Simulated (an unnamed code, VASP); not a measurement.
# Two plane-wave programs on Zr4Al

```xyz
5
Lattice="5.1011 0.0000 0.0000 0.0000 5.1011 0.0000 0.0000 0.0000 5.1011" Properties=species:S:1:pos:R:3 pbc="T T T"
Zr    0.0000    2.5506    2.5506
Zr    2.5506    0.0000    2.5506
Zr    2.5506    2.5506    0.0000
Zr    2.5506    2.5506    2.5506
Al    0.0000    0.0000    0.0000
```

Alike in both runs: task relaxation of cell and atoms; functional PBE; k mesh 8 × 8 × 8; occupations gaussian, width 0.1 eV; no spin polarisation.

|  | VASP | unnamed code |
| --- | --- | --- |
| version | VASP 6.6.1 | unnamed code |
| potentials or method | VASP PAW PBE potentials, release 64 (Zr_sv, Al) | scalar-relativistic, plane waves, PAW |
| plane-wave cutoff (eV) | 500 | 420 |
| valence electrons in the cell | 51 | 51 |

```tsv
	VASP	unnamed code	unnamed code less VASP
gap on the k mesh at the Fermi level, each at its own relaxed structure (eV)	none	none	-
relaxed volume (Å³/atom)	26.28	26.22	-0.061
relaxed length of the cell vector where the two differ most in proportion (Å)	5.084	5.080	-0.0039
```

A gap of «none» marks a metal or a gap that the smearing closes.

How long it took:

|  | VASP | unnamed code |
| --- | --- | --- |
| wall time | not given | 34 s |
| run on | 1 core | 1 thread |
| processor | Intel Xeon Platinum 8259CL (Skylake/Cascade Lake) | Arm Neoverse V1 |
| launch command | `mpirun -np 1 vasp_std > vasp.out` | `dft run input.yaml --threads 1 --pin off --max-ram 2048MiB --backend cpu --events-out ev --progress --plain --runs-dir out` |

Each run was timed once on a host shared with other jobs, which can slow it. The unnamed code's time covers its whole relaxation, of 4 steps. The unnamed code was a development build. These times show the scale of the cost.
